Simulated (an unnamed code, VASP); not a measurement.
**SnSO: VASP beside the unnamed code**

```
Sn O S
1.0
     3.32716    0.00000    0.00000
    -1.66358    2.88140    0.00000
     0.00000    0.00000   29.50657
Sn O S
1 1 1
Direct
  0.33333 0.66667 0.31171
  0.66667 0.33333 0.34867
  0.66667 0.33333 0.25467
```

Alike in both runs: task single point; functional HSE06; k mesh 6 × 6 × 1; occupations fermi-dirac, width 0.02 eV; no spin polarisation.

|  | VASP | unnamed code |
| --- | --- | --- |
| version | VASP 6.6.1 | unnamed code |
| potentials or method | VASP PAW PBE potentials, release 64 (Sn_d, O, S) | plane waves, PAW |
| plane-wave cutoff (eV) | 520 | 420 |
| valence electrons in the cell | 26 | 26 |

```csv
,VASP,unnamed code,unnamed code less VASP
rms of the force components (eV/Å),0.157,0.147,-0.0097
```

Atom by atom the forces differ by 0.030 eV/Å (rms over components). The unnamed code's warnings: stress exchange threshold loose, stress scf threshold loose.

How long it took:

- unnamed code: 84 s of wall time on 4 threads of an Arm Neoverse V2, started by `dft run input.yaml --threads 4 --pin off --max-ram 5529MiB --backend cpu --events-out ev --progress --plain --runs-dir out`.

Each time is that of a single run on a host shared with other jobs, which can slow it. A time includes anything else that the run computed. The unnamed code was a development build.
